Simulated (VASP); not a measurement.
# GaP (F-43m) in VASP: single point with PBE

Aim: the single point of GaP with PBE.

Everything below comes from runs of VASP 6.6.1. Logs are shortened: lines on timing, memory, paths and dates and some standing lists are left out, and cuts for length are marked.

## (1) The cell of the first run

It takes space group F-43m (No. 216, cubic). The conventional cell has a = 5.440 Å, b = 5.440 Å, c = 5.440 Å, α = 90.00°, β = 90.00°, γ = 90.00°. Within 3.1 Å of Ga (site symmetry -43m) lie 4 P at 2.36 Å. P (site symmetry -43m) has 4 Ga at 2.36 Å within 3.1 Å.

## (2) Single point, PBE

INCAR

```
SYSTEM = GaP
PREC = Accurate ; ENCUT = 500
EDIFF = 1E-6 ; ISMEAR = 0
SIGMA = 0.02 ; LREAL = .FALSE.
LASPH = .TRUE. ; NELM = 120
ALGO = Normal ; ISIF = 2
LWAVE = .FALSE. ; LCHARG = .TRUE.
GGA = PE ; LELF = .TRUE.
LVHAR = .TRUE. ; NBANDS = 16
GGA_COMPAT = .FALSE.
```

KPOINTS

```
Automatic mesh
0
G
  10 10 10
  0 0 0
```

POSCAR

```
GaP
1.0
    0.0000000000      2.7200000000      2.7200000000
    2.7200000000      0.0000000000      2.7200000000
    2.7200000000      2.7200000000      0.0000000000
Ga P
1 1
Direct
    0.0000000000      0.0000000000      0.0000000000
    0.2500000000      0.2500000000      0.2500000000
```

Potentials or basis: VASP PAW PBE potentials, release 64 (Ga_d, P).

Started as:

```bash
cat potpaw_PBE.64/Ga_d/POTCAR potpaw_PBE.64/P/POTCAR > POTCAR
mpirun -np 1 vasp_std > vasp.out
```

OUTCAR:

```text
SYSTEM = GaP
   PREC = Accurate
   ENCUT = 500
   EDIFF = 1E-6
   ISMEAR = 0
   LREAL = .FALSE.
   LASPH = .TRUE.
   NELM = 120
   ISIF = 2
   GGA = PE

 ion  position               nearest neighbor table
   1  0.000  0.000  0.000-   2 2.36   2 2.36   2 2.36   2 2.36
   2  0.250  0.250  0.250-   1 2.36   1 2.36   1 2.36   1 2.36

  LATTYP: Found a face centered cubic cell.
 ALAT       =     5.4400000000

  Lattice vectors:

 A1 = (   0.0000000000,   2.7200000000,   2.7200000000)
 A2 = (   2.7200000000,   0.0000000000,   2.7200000000)
 A3 = (   2.7200000000,   2.7200000000,   0.0000000000)

Analysis of symmetry for initial positions (statically):
=====================================================================
 Subroutine PRICEL returns:
 Original cell was already a primitive cell.

 Routine SETGRP: Setting up the symmetry group for a
 face centered cubic supercell.

 Subroutine GETGRP returns: Found 24 space group operations
 (whereof 24 operations were pure point group operations)
 out of a pool of 48 trial point group operations.

The static configuration has the point symmetry T_d .

Analysis of symmetry for dynamics (positions and initial velocities):
=====================================================================
 Subroutine PRICEL returns:
 Original cell was already a primitive cell.

 Routine SETGRP: Setting up the symmetry group for a
 face centered cubic supercell.

 Subroutine GETGRP returns: Found 24 space group operations
 (whereof 24 operations were pure point group operations)
 out of a pool of 48 trial point group operations.

The dynamic configuration has the point symmetry T_d .

 Subroutine INISYM returns: Found 24 space group operations
 (whereof 24 operations are pure point group operations),
 and found     1 'primitive' translations

----------------------------------------------------------------------------------------

                                     Primitive cell

  volume of cell :      40.2473

  direct lattice vectors                    reciprocal lattice vectors
     0.000000000  2.720000000  2.720000000    -0.183823529  0.183823529  0.183823529
     2.720000000  0.000000000  2.720000000     0.183823529 -0.183823529  0.183823529
     2.720000000  2.720000000  0.000000000     0.183823529  0.183823529 -0.183823529

  length of vectors
     3.846660890  3.846660890  3.846660890     0.318391693  0.318391693  0.318391693

  position of ions in fractional coordinates (direct lattice)
     0.000000000  0.000000000  0.000000000
     0.250000000  0.250000000  0.250000000

  ion indices of the primitive-cell ions
   primitive index   ion index
                 1           1
                 2           2

----------------------------------------------------------------------------------------

 KPOINTS: Automatic mesh

Automatic generation of k-mesh.
 Grid dimensions read from file:
 generate k-points for:   10   10   10

 Generating k-lattice:

  Cartesian coordinates                     Fractional coordinates (reciprocal lattice)
    -0.018382353  0.018382353  0.018382353     0.100000000  0.000000000  0.000000000
     0.018382353 -0.018382353  0.018382353     0.000000000  0.100000000  0.000000000
     0.018382353  0.018382353 -0.018382353     0.000000000  0.000000000  0.100000000

  Length of vectors
     0.031839169  0.031839169  0.031839169

  Shift w.r.t. Gamma in fractional coordinates (k-lattice)
     0.000000000  0.000000000  0.000000000

 Subroutine IBZKPT returns following result:
 ===========================================

 Found     47 irreducible k-points:

 Following reciprocal coordinates:
            Coordinates               Weight
  0.000000  0.000000  0.000000      1.000000
  0.100000  0.000000  0.000000      8.000000
  0.200000  0.000000  0.000000      8.000000
  0.300000  0.000000  0.000000      8.000000
  0.400000  0.000000  0.000000      8.000000
  0.500000  0.000000  0.000000      4.000000
[... 16 lines left out ...]
  0.300000  0.300000  0.000000      6.000000
  0.400000  0.300000  0.000000     24.000000
 [... further k-points ...]
   k-points           NKPTS =     47   k-points in BZ     NKDIM =     47   number of bands    NBANDS=     16
   number of dos      NEDOS =    301   number of ions     NIONS =      2
   total plane-waves  NPLWV =  21952
   dimension x,y,z NGX =    28 NGY =   28 NGZ =   28
   dimension x,y,z NGXF=    56 NGYF=   56 NGZF=   56
   ions per type =               1   1
   NGX,Y,Z   is equivalent  to a cutoff of  12.10, 12.10, 12.10 a.u.
   NGXF,Y,Z  is equivalent  to a cutoff of  24.20, 24.20, 24.20 a.u.
 SYSTEM =  GaP
   PREC   = accura    normal or accurate (medium, high low for compatibility)
   ISTART =      0    job   : 0-new  1-cont  2-samecut
   ICHARG =      2    charge: 1-file 2-atom 10-const
   ISPIN  =      1    spin polarized calculation?
   LNONCOLLINEAR =      F non collinear calculations
   LSORBIT =      F    spin-orbit coupling
   LASPH  =      T    aspherical Exc in radial PAW
   ENCUT  =  500.0 eV  36.75 Ry    6.06 a.u.   7.01  7.01  7.01*2*pi/ulx,y,z
   NELM   =    120;   NELMIN=  2; NELMDL= -5     # of ELM steps
   EDIFF  = 0.1E-05   stopping-criterion for ELM
   LREAL  =      F    real-space projection
   EDIFFG = 0.1E-04   stopping-criterion for IOM
   NSW    =      0    number of steps for IOM
   IBRION =     -1    ionic relax: 0-MD 1-quasi-New 2-CG
   NFREE  =      0    steps in history (QN), initial steepest desc. (CG)
   ISIF   =      2    stress and relaxation
   ISYM   =      2    0-nonsym 1-usesym 2-fastsym
   POTIM  = 0.5000    time-step for ionic-motion
   TEBEG  =    0.0;   TEEND  =   0.0 temperature during run
   PSTRESS=    0.0 pullay stress
   NELECT =      18.0000    total number of electrons
   NUPDOWN=      -1.0000    fix difference up-down
   EMIN   =  10.00;   EMAX   =-10.00  energy-range for DOS
   EFERMI =   0.00;   METHOD = LEGACY
   ISMEAR =     0;   SIGMA  =   0.02  broadening in eV -4-tet -1-fermi 0-gaus
   EFERMI_NEDOS =   21; number of points for ismear=-14 and -15
   IALGO  =     38    algorithm
   IMIX   =      4    mixing-type and parameters
     AMIX     =   0.40;   BMIX     =  1.00
     AMIX_MAG =   1.60;   BMIX_MAG =  1.00
  volume/ion in A,a.u.               =      20.12       135.80
  Fermi-wavevector in a.u.,A,eV,Ry     =   1.251949  2.365841 21.325462  1.567377
  Thomas-Fermi vector in A             =   2.385873
   LORBIT       =      0    0 simple, 1 ext, 2 COOP (PROOUT), +10 PAW based schemes
   GGA     = PE    functional components
   LHFCALC =     F    Hartree Fock is set to
   AEXX    =    0.0000 exact exchange contribution
   IVDW    =     0    specifies the selected vdW correction
   LEPSILON=     F    determine dielectric tensor
   LRPA    =     F    only Hartree local field effects (RPA)
 non-spin polarized calculation
 Gauss-broadening in eV      SIGMA  =   0.02
  energy-cutoff  :      500.00
  volume of cell :       40.25
 maximum number of plane-waves:      1034
   NGX = 13   NGY = 13   NGZ = 13

 number of electron      18.0000015 magnetization

 Free energy of the ion-electron system (eV)
  ---------------------------------------------------
  ext. energy  EPLUGINS =         0.00000000
  ---------------------------------------------------
  free energy    TOTEN  =        -9.11400690 eV

  energy without entropy =       -9.11400690  energy(sigma->0) =       -9.11400690

 E-fermi :   4.8122     XC(G=0):  -9.8599

 val. band max:        4.7103234912   @ k =   0.0000   0.0000   0.0000
 cond. band min:       6.3054414717   @ k =   0.4000   0.4000   0.0000
 fundamental gap:      1.5951179805
 Fermi energy:         4.8122080847

 k-point     1 :       0.0000    0.0000    0.0000
  band No.  band energies     occupation
      1      -9.8490      2.00000
      2      -9.8490      2.00000
      3      -9.8490      2.00000
      4      -9.7474      2.00000
      5      -9.7474      2.00000
      6      -7.8249      2.00000
[... 8 lines left out ...]
     15      14.5065      0.00000
     16      14.5065      0.00000

 k-point     2 :       0.1000    0.0000    0.0000
  band No.  band energies     occupation
      1      -9.8583      2.00000
      2      -9.8458      2.00000
      3      -9.8458      2.00000
      4      -9.7475      2.00000
      5      -9.7475      2.00000
      6      -7.6937      2.00000
[... 8 lines left out ...]
     15      14.0365      0.00000
     16      14.1653      0.00000

 k-point     3 :       0.2000    0.0000    0.0000
  band No.  band energies     occupation
      1      -9.8810      2.00000
      2      -9.8382      2.00000
      3      -9.8382      2.00000
      4      -9.7470      2.00000
      5      -9.7470      2.00000
      6      -7.3136      2.00000
[... 8 lines left out ...]
     15      13.6136      0.00000
     16      14.8386      0.00000

 k-point     4 :       0.3000    0.0000    0.0000
  band No.  band energies     occupation
      1      -9.9065      2.00000
      2      -9.8302      2.00000
      3      -9.8302      2.00000
      4      -9.7448      2.00000
      5      -9.7448      2.00000
      6      -6.7318      2.00000
[... 8 lines left out ...]
     15      14.0271      0.00000
     16      14.4658      0.00000
[... 324 lines left out ...]
 k-point    22 :      -0.2000    0.2000    0.0000
  band No.  band energies     occupation
      1      -9.9124      2.00000
      2      -9.8250      2.00000
      3      -9.8241      2.00000
      4      -9.7510      2.00000
      5      -9.7431      2.00000
      6      -6.5333      2.00000
[... 8 lines left out ...]
     15      16.0595      0.00000
     16      16.8239      0.00000

 k-point    23 :       0.3000    0.3000    0.0000
  band No.  band energies     occupation
      1      -9.9349      2.00000
      2      -9.8062      2.00000
      3      -9.8062      2.00000
      4      -9.7699      2.00000
      5      -9.7329      2.00000
      6      -6.3550      2.00000
[... 8 lines left out ...]
     15      15.8473      0.00000
     16      18.5621      0.00000

 k-point    24 :       0.4000    0.3000    0.0000
  band No.  band energies     occupation
      1      -9.9471      2.00000
      2      -9.8004      2.00000
      3      -9.7982      2.00000
      4      -9.7726      2.00000
      5      -9.7307      2.00000
      6      -5.8309      2.00000
[... 8 lines left out ...]
     15      16.5066      0.00000
     16      18.5302      0.00000

 [... further k-points ...]

------------------------ aborting loop because EDIFF is reached ----------------------------------------

  FORCE on cell =-STRESS in cart. coord.  units (eV):
  Direction    XX          YY          ZZ          XY          YZ          ZX
  --------------------------------------------------------------------------------------
  -------------------------------------------------------------------------------------
  Total        0.7353783      0.7353783      0.7353783     -0.0000000      0.0000000      0.0000000
  in kB       29.2741745     29.2741745     29.2741745     -0.0000000      0.0000000      0.0000000
  external PRESSURE =      29.2741745 kB  Pullay stress =       0.0000000 kB

 VOLUME and BASIS-vectors are now :
 -----------------------------------------------------------------------------
  energy-cutoff  :      500.00
  volume of cell :       40.25
      direct lattice vectors                 reciprocal lattice vectors
     0.000000000  2.720000000  2.720000000    -0.183823529  0.183823529  0.183823529
     2.720000000  0.000000000  2.720000000     0.183823529 -0.183823529  0.183823529
     2.720000000  2.720000000  0.000000000     0.183823529  0.183823529 -0.183823529

 POSITION                                       TOTAL-FORCE (eV/Angst)
 -----------------------------------------------------------------------------------
      0.00000      0.00000      0.00000        -0.000000     -0.000000     -0.000000
      1.36000      1.36000      1.36000         0.000000      0.000000      0.000000
 -----------------------------------------------------------------------------------
    total drift:                                0.000001      0.000001      0.000001

  FREE ENERGIE OF THE ION-ELECTRON SYSTEM (eV)
  ---------------------------------------------------
  free  energy   TOTEN  =        -9.1140068971 eV

  energy  without entropy=       -9.1140068971  energy(sigma->0) =       -9.11400690
```

Run time: 24 s. Hardware: 1 thread of Intel Xeon (Emerald Rapids), shared host; peak memory 0.17 GiB.

Results:

```
Free energy            : -9.1140 eV
Pressure               : 2.9 GPa
Band gap on the k mesh : 1.60 eV (least direct gap 1.87 eV)
```

A k mesh can miss the band edges.
